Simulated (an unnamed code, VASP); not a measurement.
# SiSeS in VASP and in the unnamed code

```
CELL_PARAMETERS angstrom
3.39239 0.00000 0.00000
-1.69620 2.93790 0.00000
0.00000 0.00000 29.17166
ATOMIC_POSITIONS crystal
Si 0.00000 0.00000 0.31020
S 0.33333 0.66667 0.35447
Se 0.66667 0.33333 0.26089
```

Alike in both runs: task single point; functional HSE06; k mesh 6 × 6 × 1; no spin polarisation.

|  | VASP | unnamed code |
| --- | --- | --- |
| version | VASP 6.6.1 | unnamed code |
| potentials or method | VASP PAW PBE potentials, release 64 (Si, S, Se) | plane waves, PAW |
| plane-wave cutoff (eV) | 520 | 420 |
| occupations | gaussian, width 0.01 eV | fixed |
| valence electrons in the cell | 16 | 26 |

|  | VASP | unnamed code | unnamed code less VASP |
| --- | --- | --- | --- |
| gap on the k mesh at the Fermi level (eV) | 1.51 | 1.51 | -0.003 |
| rms of the force components (eV/Å) | 0.115 | 0.099 | -0.0169 |

Atom by atom the forces differ by 0.017 eV/Å (rms over components). VASP's potentials hold 16 valence electrons a cell and the unnamed code's 26, so a difference there can come from the potentials and not from the codes. The unnamed code's warnings: stress exchange threshold loose, stress scf threshold loose.

How long it took:

|  | VASP | unnamed code |
| --- | --- | --- |
| wall time | not given | 88 s |
| run on | 1 core | 4 threads |
| processor | Intel Xeon 6975P-C (Granite Rapids) | Arm Neoverse V1 |
| launch command | `mpirun -np 1 vasp_std > vasp.out` | `dft run input.yaml --threads 4 --pin off --max-ram 5529MiB --backend cpu --events-out ev --progress --plain --runs-dir out` |

Each time is that of a single run on a host shared with other jobs, which can slow it. A run may also have computed things that aren't shown. The unnamed code was a development build. These times show the scale of the cost.
